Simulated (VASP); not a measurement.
## Lu: relaxation of cell and atoms with PBE

The system is Lu.

```xyz
2
Lattice="0.0000 3.3700 3.3700 3.3700 0.0000 3.3700 3.3700 3.3700 0.0000" Properties=species:S:1:pos:R:3 pbc="T T T"
Lu    0.0000    0.0000    0.0000
Lu    1.6850    1.6850    1.6850
```

This isn't the form of Lu at room conditions, which is hcp.

| Quantity | Value |
| --- | --- |
| Program | VASP 6.6.1 |
| Task | relaxation of cell and atoms |
| Functional | PBE |
| Potentials or basis | VASP PAW PBE potentials, release 64 (Lu) |
| Cutoff | 600 eV |
| k mesh | 6 × 6 × 6 |
| Occupations | methfessel-paxton, width 0.1 eV |
| Spin | no spin polarisation |
| Dipole correction | no |
| Further INCAR settings | ALGO = Normal; EDIFF = 1e-06; IBRION = 2; EDIFFG = -0.02; NSW = 80; ISIF = 3 |

| Quantity | Value |
| --- | --- |
| Relaxed volume | 51.19 Å³/atom |
| Relaxed cell | a = 5.251 Å, b = 5.251 Å, c = 5.251 Å, α = 60.00°, β = 60.00°, γ = 60.00° |
| Space group after relaxing (to 0.1 Å) | Fd-3m (No. 227) |
| Energy gained by relaxing | 142.0 meV/atom |
| Ionic steps | 3 |
| Pressure after relaxing | 0.0 GPa |
| Band gap on the k mesh | zero (bands 25 and 26 overlap by 1.04 eV) |

The path:
```csv
step,energy change (eV),largest force (eV/Å),pressure (GPa),volume (Å³)
1,0.0000,0.0000,4.43,76.55
2,-0.2245,0.0000,1.57,88.89
3,-0.2841,0.0000,0.05,102.38
```

Final structure:
```
Lu
1.0
     0.00000    3.71306    3.71306
     3.71306    0.00000    3.71306
     3.71306    3.71306    0.00000
Lu
2
Direct
  0.00000 0.00000 0.00000
  0.25000 0.25000 0.25000
```

Levels at points of the mesh, in eV from the Fermi level:
```tsv
k point	band 20	band 21	band 22	band 23	band 24	band 25	band 26	band 27	band 28	band 29
(0.00, 0.00, 0.00)	-5.90	-5.90	-5.90	-4.44	0.37	0.37	0.42	0.42	0.42	1.79
(0.50, 0.00, 0.00)	-5.91	-5.90	-5.90	-2.91	-1.00	0.23	0.30	0.30	0.63	0.63
(0.50, 0.50, 0.00)	-5.91	-5.91	-5.91	-1.58	-1.58	-0.51	-0.51	0.78	0.78	2.20
```

It took 3.6 min on 1 thread of Intel Xeon 8481C, on a shared host, peak memory 0.26 GiB.

Caveat: the volume moved by over 15 % at a fixed basis, so the end points are rough; spin-orbit coupling is left out, which moves the levels of the heavy elements.
